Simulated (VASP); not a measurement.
A run of VASP 6.6.1:

Contents of POSCAR:

```
NaF
1.0
    0.0000000000      2.3233012604      2.3233012604
    2.3233012604      0.0000000000      2.3233012604
    2.3233012604      2.3233012604      0.0000000000
Na F
1 1
Direct
    0.0000000000      0.0000000000      0.0000000000
    0.5000000000      0.5000000000      0.5000000000
```

The input INCAR.step1:

```
SYSTEM = NaF
PREC = Accurate ; ENCUT = 520
EDIFF = 1E-5 ; ISMEAR = 0
SIGMA = 0.05 ; LREAL = .FALSE.
LASPH = .TRUE. ; NELM = 120
ALGO = Normal ; ISIF = 2
LWAVE = .TRUE. ; NBANDS = 14
GGA = PE ; GGA_COMPAT = .FALSE.
```

INCAR.step2

```
SYSTEM = NaF
PREC = Accurate ; ENCUT = 520
EDIFF = 1E-6 ; ISMEAR = 0
SIGMA = 0.05 ; LREAL = .FALSE.
LASPH = .TRUE. ; NELM = 120
ALGO = Normal ; ISIF = 2
LWAVE = .FALSE. ; LCHARG = .TRUE.
GGA = PE ; LHFCALC = .TRUE.
AEXX = 0.25 ; PRECFOCK = Normal
LELF = .TRUE. ; LVHAR = .TRUE.
NBANDS = 14 ; ISTART = 1
GGA_COMPAT = .FALSE.
```

Contents of KPOINTS:

```
Automatic mesh
0
G
  6 6 6
  0 0 0
```

Potentials or basis: VASP PAW PBE potentials, release 64 (Na_pv, F).

Launch:

```bash
$ cat potpaw_PBE.64/Na_pv/POTCAR potpaw_PBE.64/F/POTCAR > POTCAR
$ cp INCAR.step1 INCAR
$ mpirun -np 1 vasp_std > vasp.out
$ cp INCAR.step2 INCAR
$ mpirun -np 1 vasp_std > vasp.out
```

Hardware: 1 thread of AMD EPYC 9755 128-Core Processor, on a shared host.

Question: How long does it take, and how much memory?

Answer: It took 16 min on 1 thread of AMD EPYC 9755 128-Core Processor, with other jobs on the host, peak memory 0.11 GiB. Counts: k points 16.
